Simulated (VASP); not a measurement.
The system is Mg2SO.

```
Mg S O
1.0
     3.80773    0.00000    0.00000
    -1.90386    3.29759    0.00000
     0.00000    0.00000    3.96643
Mg S O
2 1 1
Direct
  0.33333 0.66667 0.00000
  0.66667 0.33333 0.00000
  0.00000 0.00000 0.50000
  0.00000 0.00000 0.00000
```

The cell was generated, and may not be a known phase.

* Program: VASP 6.6.1
* Task: relaxation of cell and atoms
* Functional: PBE
* Potentials or basis: VASP PAW PBE potentials, release 64 (Mg, S, O)
* Cutoff: 600 eV
* k mesh: 6 × 6 × 4
* Occupations: gaussian, width 0.1 eV
* Spin: no spin polarisation

At the start: pressure 46.3 GPa; volume 12.45 Å³/atom.

Problem. Where does the relaxation end?

Solution. Over 6 steps the energy falls by 693.3 meV/atom and the volume is 18.76 Å³/atom (+50.7 %); space group P6/mmm (No. 191, to 0.1 Å) before and after.

The path:
```tsv
step	energy change (eV)	largest force (eV/Å)	pressure (GPa)	volume (Å³)
1	0.0000	0.0000	46.27	49.80
2	-2.7125	0.0000	-3.32	80.38
3	-2.7648	0.0000	0.49	74.44
4	-2.7666	0.0000	-0.21	75.39
5	-2.7718	0.0000	-0.14	75.21
6	-2.7733	0.0000	-0.06	75.04
```

Final structure:
```xyz
4
Lattice="4.4714 0.0000 0.0000 -2.2357 3.8723 0.0000 0.0000 0.0000 4.3341" Properties=species:S:1:pos:R:3 pbc="T T T"
Mg    0.0000    2.5815    0.0000
Mg    2.2357    1.2908    0.0000
S     0.0000    0.0000    2.1671
O     0.0000    0.0000    0.0000
```

Caveat: the k points lie up to 0.36 Å⁻¹ apart in the final cell, too coarse for converged energies and pressures of a metal; the volume moved by over 15 % at a fixed basis, so the end points are rough.

The PBE cell relaxation behind this (4 atoms in its input) took 80 s on one MPI rank of Intel Xeon Platinum 8375C (Ice Lake). Launch command: `mpirun -np 1 vasp_std > vasp.out`. The host was shared with other jobs.
